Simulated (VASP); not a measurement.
# Al2GaP3 in VASP: notebook

Runs on Al2GaP3. Level: PBE. Tasks: relaxation of cell and atoms, single point.

Everything below comes from runs of VASP 6.6.1. Logs are shortened: lines on timing, memory, paths and dates and some standing lists are left out, and cuts for length are marked.

## 1. The cell of the first run

Symmetry: P6/mmm, No. 191, hexagonal system. Conventional cell: a = 5.719 Å, b = 5.719 Å, c = 3.806 Å, α = 90.00°, β = 90.00°, γ = 120.00°. Within 3.4 Å of Al (site symmetry -6m2) lie 6 P at 2.52 Å and 3 Al at 3.30 Å and 3 Ga at 3.30 Å. Within 4.3 Å of Ga (site symmetry 6/mmm) lie 6 Al at 3.30 Å and 12 P at 3.44 Å and 2 Ga at 3.81 Å. Within 3.3 Å of P (site symmetry mmm) lie 4 Al at 2.52 Å and 4 P at 2.86 Å.

The cell was generated, and may not be a known phase.

## 2. Relaxation of cell and atoms, PBE

INCAR reads:

```
SYSTEM = Al2GaP3
PREC = Accurate
ENCUT = 500
EDIFF = 1E-7
ISMEAR = 0
SIGMA = 0.2
LREAL = .FALSE.
LASPH = .TRUE.
NELM = 120
ALGO = Normal
ISIF = 3
LWAVE = .FALSE.
LCHARG = .FALSE.
GGA = PE
IBRION = 2
NSW = 36
EDIFFG = -0.08
GGA_COMPAT = .FALSE.
NELMIN = 4
```

KPOINTS reads:

```
Automatic mesh
0
G
  3 3 4
  0 0 0
```

POSCAR reads:

```
Al2GaP3
1.0
    5.7194077900      0.0000000000      0.0000000000
   -2.8597039000      4.9531524400      0.0000000000
    0.0000000000      0.0000000000      3.8061858300
Al Ga P
2 1 3
Direct
    0.6666666700      0.3333333300      0.0000000000
    0.3333333300      0.6666666700      0.0000000000
    0.0000000000      0.0000000000      0.0000000000
    0.0000000000      0.5000000000      0.5000000000
    0.5000000000      0.0000000000      0.5000000000
    0.5000000000      0.5000000000      0.5000000000
```

Potentials or basis: VASP PAW PBE potentials, release 64 (Al, Ga_d, P).

Command:

```sh
$ cat potpaw_PBE.64/Al/POTCAR potpaw_PBE.64/Ga_d/POTCAR potpaw_PBE.64/P/POTCAR > POTCAR
$ mpirun -np 1 vasp_std > vasp.out
```

OUTCAR:

```text
SYSTEM = Al2GaP3
   PREC = Accurate
   ENCUT = 500
   EDIFF = 1E-7
   ISMEAR = 0
   LREAL = .FALSE.
   LASPH = .TRUE.
   NELM = 120
   ISIF = 3
   GGA = PE
   IBRION = 2
   NSW = 36
   EDIFFG = -0.08
   NELMIN = 4

 ion  position               nearest neighbor table
   1  0.667  0.333  0.000-   4 2.52   4 2.52   5 2.52   5 2.52   6 2.52   6 2.52   2 3.30   2 3.30
                             2 3.30
   2  0.333  0.667  0.000-   4 2.52   4 2.52   5 2.52   5 2.52   6 2.52   6 2.52   1 3.30   1 3.30
                             1 3.30
   3  0.000  0.000  0.000-
   4  0.000  0.500  0.500-   1 2.52   2 2.52   1 2.52   2 2.52   5 2.86   5 2.86   6 2.86   6 2.86

   5  0.500  0.000  0.500-   1 2.52   2 2.52   1 2.52   2 2.52   4 2.86   4 2.86   6 2.86   6 2.86

   6  0.500  0.500  0.500-   1 2.52   2 2.52   1 2.52   2 2.52   4 2.86   4 2.86   5 2.86   5 2.86

  LATTYP: Found a hexagonal cell.
 ALAT       =     5.7194077900
 C/A-ratio  =     0.6654860031

  Lattice vectors:

 A1 = (   5.7194077900,   0.0000000000,   0.0000000000)
 A2 = (  -2.8597039000,   4.9531524400,   0.0000000000)
 A3 = (   0.0000000000,   0.0000000000,   3.8061858300)

Analysis of symmetry for initial positions (statically):
=====================================================================
 Subroutine PRICEL returns:
 Original cell was already a primitive cell.

 Routine SETGRP: Setting up the symmetry group for a
 hexagonal supercell.

 Subroutine GETGRP returns: Found 24 space group operations
 (whereof 24 operations were pure point group operations)
 out of a pool of 24 trial point group operations.

The static configuration has the point symmetry D_6h.

Analysis of symmetry for dynamics (positions and initial velocities):
=====================================================================
 Subroutine PRICEL returns:
 Original cell was already a primitive cell.

 Routine SETGRP: Setting up the symmetry group for a
 hexagonal supercell.

 Subroutine GETGRP returns: Found 24 space group operations
 (whereof 24 operations were pure point group operations)
 out of a pool of 24 trial point group operations.

The dynamic configuration has the point symmetry D_6h.

 Subroutine INISYM returns: Found 24 space group operations
 (whereof 24 operations are pure point group operations),
 and found     1 'primitive' translations

----------------------------------------------------------------------------------------

                                     Primitive cell

  volume of cell :     107.8258

  direct lattice vectors                    reciprocal lattice vectors
     5.719407790  0.000000000  0.000000000     0.174843277  0.100945813  0.000000000
    -2.859703900  4.953152440  0.000000000     0.000000000  0.201891626  0.000000000
     0.000000000  0.000000000  3.806185830     0.000000000  0.000000000  0.262730209

  length of vectors
     5.719407790  5.719407792  3.806185830     0.201891626  0.201891626  0.262730209

  position of ions in fractional coordinates (direct lattice)
     0.666666670  0.333333330  0.000000000
     0.333333330  0.666666670  0.000000000
     0.000000000  0.000000000  0.000000000
     1.000000000  0.500000000  0.500000000
     0.500000000  0.000000000  0.500000000
     0.500000000  0.500000000  0.500000000

  ion indices of the primitive-cell ions
   primitive index   ion index
                 1           1
                 2           2
                 3           3
                 4           4
                 5           5
                 6           6

----------------------------------------------------------------------------------------

 KPOINTS: Automatic mesh

Automatic generation of k-mesh.
 Grid dimensions read from file:
 generate k-points for:    3    3    4

 Generating k-lattice:

  Cartesian coordinates                     Fractional coordinates (reciprocal lattice)
     0.058281092  0.033648604  0.000000000     0.333333333  0.000000000  0.000000000
     0.000000000  0.067297209  0.000000000     0.000000000  0.333333333  0.000000000
     0.000000000  0.000000000  0.065682552     0.000000000  0.000000000  0.250000000

  Length of vectors
     0.067297209  0.067297209  0.065682552

  Shift w.r.t. Gamma in fractional coordinates (k-lattice)
     0.000000000  0.000000000  0.000000000

 Subroutine IBZKPT returns following result:
 ===========================================

 Found      9 irreducible k-points:

 Following reciprocal coordinates:
            Coordinates               Weight
  0.000000  0.000000  0.000000      1.000000
  0.333333 -0.000000  0.000000      6.000000
  0.333333  0.333333  0.000000      2.000000
  0.000000  0.000000  0.250000      2.000000
  0.333333 -0.000000  0.250000     12.000000
  0.333333  0.333333  0.250000      4.000000
  0.000000  0.000000  0.500000      1.000000
  0.333333 -0.000000  0.500000      6.000000
  0.333333  0.333333  0.500000      2.000000
   k-points           NKPTS =      9   k-points in BZ     NKDIM =      9   number of bands    NBANDS=     21
   number of dos      NEDOS =    301   number of ions     NIONS =      6
   total plane-waves  NPLWV =  49392
   dimension x,y,z NGX =    42 NGY =   42 NGZ =   28
   dimension x,y,z NGXF=    84 NGYF=   84 NGZF=   56
   ions per type =               2   1   3
   NGX,Y,Z   is equivalent  to a cutoff of  12.21, 12.21, 12.23 a.u.
   NGXF,Y,Z  is equivalent  to a cutoff of  24.42, 24.42, 24.46 a.u.
 SYSTEM =  Al2GaP3
   PREC   = accura    normal or accurate (medium, high low for compatibility)
   ISTART =      0    job   : 0-new  1-cont  2-samecut
   ICHARG =      2    charge: 1-file 2-atom 10-const
   ISPIN  =      1    spin polarized calculation?
   LNONCOLLINEAR =      F non collinear calculations
   LSORBIT =      F    spin-orbit coupling
   LASPH  =      T    aspherical Exc in radial PAW
   ENCUT  =  500.0 eV  36.75 Ry    6.06 a.u.  10.43 10.43  6.94*2*pi/ulx,y,z
   NELM   =    120;   NELMIN=  4; NELMDL= -5     # of ELM steps
   EDIFF  = 0.1E-06   stopping-criterion for ELM
   LREAL  =      F    real-space projection
   EDIFFG = -.8E-01   stopping-criterion for IOM
   NSW    =     36    number of steps for IOM
   IBRION =      2    ionic relax: 0-MD 1-quasi-New 2-CG
   NFREE  =      1    steps in history (QN), initial steepest desc. (CG)
   ISIF   =      3    stress and relaxation
   ISYM   =      2    0-nonsym 1-usesym 2-fastsym
   POTIM  = 0.5000    time-step for ionic-motion
   TEBEG  =    0.0;   TEEND  =   0.0 temperature during run
   PSTRESS=    0.0 pullay stress
   NELECT =      34.0000    total number of electrons
   NUPDOWN=      -1.0000    fix difference up-down
   EMIN   =  10.00;   EMAX   =-10.00  energy-range for DOS
   EFERMI =   0.00;   METHOD = LEGACY
   ISMEAR =     0;   SIGMA  =   0.20  broadening in eV -4-tet -1-fermi 0-gaus
   EFERMI_NEDOS =   21; number of points for ismear=-14 and -15
   IALGO  =     38    algorithm
   IMIX   =      4    mixing-type and parameters
     AMIX     =   0.40;   BMIX     =  1.00
     AMIX_MAG =   1.60;   BMIX_MAG =  1.00
  volume/ion in A,a.u.               =      17.97       121.27
  Fermi-wavevector in a.u.,A,eV,Ry     =   1.114278  2.105680 16.893204  1.241615
  Thomas-Fermi vector in A             =   2.250871
   LORBIT       =      0    0 simple, 1 ext, 2 COOP (PROOUT), +10 PAW based schemes
   GGA     = PE    functional components
   LHFCALC =     F    Hartree Fock is set to
   AEXX    =    0.0000 exact exchange contribution
   IVDW    =     0    specifies the selected vdW correction
   LEPSILON=     F    determine dielectric tensor
   LRPA    =     F    only Hartree local field effects (RPA)
 conjugate gradient relaxation of ions
 non-spin polarized calculation
 Gauss-broadening in eV      SIGMA  =   0.20
  energy-cutoff  :      500.00
  volume of cell :      107.83
 maximum number of plane-waves:      2750
 NGX is ok and might be reduce to    42

--------------------------------------- Ionic step        1  -------------------------------------------

 number of electron      34.0000009 magnetization

 Free energy of the ion-electron system (eV)
  ---------------------------------------------------
  ext. energy  EPLUGINS =         0.00000000
  ---------------------------------------------------
  free energy    TOTEN  =       -24.49327002 eV

  energy without entropy =      -24.37769672  energy(sigma->0) =      -24.43548337

------------------------ aborting loop because EDIFF is reached ----------------------------------------

  FORCE on cell =-STRESS in cart. coord.  units (eV):
  Direction    XX          YY          ZZ          XY          YZ          ZX
  --------------------------------------------------------------------------------------
  -------------------------------------------------------------------------------------
  Total        4.2486952      4.2486952     -1.8425671     -0.0000000      0.0000000      0.0000000
  in kB       63.1311086     63.1311086    -27.3785950     -0.0000001      0.0000000      0.0000000
  external PRESSURE =      32.9612074 kB  Pullay stress =       0.0000000 kB
[... 27 lines left out ...]
--------------------------------------- Ionic step        2  -------------------------------------------

 number of electron      33.9999995 magnetization

 E-fermi :   6.0707     XC(G=0): -10.0156

 val. band max:        6.0002011953   @ k =   0.0000   0.0000   0.5000
 cond. band min:       6.0864044002   @ k =   0.3333  -0.0000   0.0000
 fundamental gap:      0.0862032049
 Fermi energy:         6.0706521832

 k-point     1 :       0.0000    0.0000    0.0000
  band No.  band energies     occupation
      1      -8.7310      2.00000
      2      -8.7061      2.00000
      3      -8.7061      2.00000
      4      -8.6989      2.00000
      5      -8.6989      2.00000
      6      -7.0607      2.00000
[... 278 lines left out ...]
  FREE ENERGIE OF THE ION-ELECTRON SYSTEM (eV)
  ---------------------------------------------------
  free  energy   TOTEN  =       -25.0601840367 eV

  energy  without entropy=      -24.9894699814  energy(sigma->0) =      -25.02482701

[... ionic steps 4 to 13 ...]

--------------------------------------- Ionic step       14  -------------------------------------------

 number of electron      34.0000002 magnetization

------------------------ aborting loop because EDIFF is reached ----------------------------------------
[... 75 lines left out ...]
--------------------------------------- Ionic step       16  -------------------------------------------

 number of electron      34.0000002 magnetization

 Free energy of the ion-electron system (eV)
  ---------------------------------------------------
  ext. energy  EPLUGINS =         0.00000000
  ---------------------------------------------------
  free energy    TOTEN  =       -25.91048104 eV

  energy without entropy =      -25.84336454  energy(sigma->0) =      -25.87692279

 E-fermi :   5.4200     XC(G=0):  -9.6321

 val. band max:        5.4167318568   @ k =   0.3333  -0.0000   0.5000
 cond. band min:       5.5109194529   @ k =   0.3333   0.3333   0.5000
 fundamental gap:      0.0941875962
 Fermi energy:         5.4200150715

 k-point     1 :       0.0000    0.0000    0.0000
  band No.  band energies     occupation
      1      -9.7935      2.00000
      2      -9.7235      2.00000
      3      -9.7235      2.00000
      4      -9.6230      2.00000
      5      -9.6229      2.00000
      6      -7.7137      2.00000
[... 238 lines left out ...]
  FREE ENERGIE OF THE ION-ELECTRON SYSTEM (eV)
  ---------------------------------------------------
  free  energy   TOTEN  =       -25.9104810382 eV

  energy  without entropy=      -25.8433645447  energy(sigma->0) =      -25.87692279

 reached required accuracy - stopping structural energy minimisation
```

Wall time 3.8 min (1 thread of Intel Xeon 8481C, shared host); peak memory 0.23 GiB.

What came out:

```
Free energy                           : -25.9105 eV
Relaxed volume                        : 20.21 Å³/atom
Relaxed cell                          : a = 6.906 Å, b = 6.906 Å, c = 2.936 Å, α = 90.00°, β = 90.00°, γ = 120.00°
Space group after relaxing (to 0.1 Å) : P6/mmm (No. 191)
Energy gained by relaxing             : 236.2 meV/atom
Ionic steps                           : 16
Pressure after relaxing               : -0.1 GPa
Band gap on the k mesh                : zero (bands 17 and 18 overlap by 3.10 eV)
```

Stress tensor (GPa, compression positive):
```
-0.03  0.00  0.00
 0.00 -0.03  0.00
 0.00  0.00 -0.23
```

The path:
```
step  energy change (eV)  largest force (eV/Å)  pressure (GPa)  volume (Å³)
   1              0.0000                0.0000            3.30       107.83
   2             -0.2895                0.0000           -0.08       113.61
   3             -0.5669                0.0000           -6.35       131.05
   4             -0.6048                0.0000           -4.95       125.36
   5             -0.7409                0.0000           -4.56       125.42
   6             -0.8382                0.0000           -3.74       125.32
   7             -0.8517                0.0000           -3.43       125.23
   8             -0.8845                0.0000           -2.88       124.99
   9             -1.0857                0.0000           -2.16       124.19
  10             -1.2922                0.0000            0.83       121.30
  11             -1.3943                0.0000           -1.19       122.97
  12             -1.4112                0.0000           -0.54       122.36
  13             -1.4138                0.0000           -0.77       122.56
  14             -1.4155                0.0000           -0.24       121.43
  15             -1.4158                0.0000           -0.39       121.73
  16             -1.4172                0.0000           -0.10       121.27
```

Final structure:
```
Al Ga P
1.0
     6.90581    0.00000    0.00000
    -3.45290    5.98061    0.00000
     0.00000    0.00000    2.93630
Al Ga P
2 1 3
Direct
  0.66667 0.33333 0.00000
  0.33333 0.66667 0.00000
  0.00000 0.00000 0.00000
  0.00000 0.50000 0.50000
  0.50000 0.00000 0.50000
  0.50000 0.50000 0.50000
```

Levels at points of the mesh, in eV from the Fermi level:
| k point | band 15 | band 16 | band 17 | band 18 | band 19 | band 20 |
| --- | --- | --- | --- | --- | --- | --- |
| (0.00, 0.00, 0.00) | -0.21 | 0.30 | 1.43 | 2.72 | 2.72 | 3.02 |
| (0.00, 0.00, 0.50) | -2.17 | -2.17 | -1.01 | 0.62 | 0.62 | 0.63 |

Caveat: the k points lie up to 0.53 Å⁻¹ apart in the final cell, too coarse for converged energies and pressures of a metal; a cell axis changed by over 15 % at a fixed basis, so the end point is rough.

(Continued in part 2 of 3.)

The gap in the log of VASP goes by the Fermi energy; the results here count the filled bands.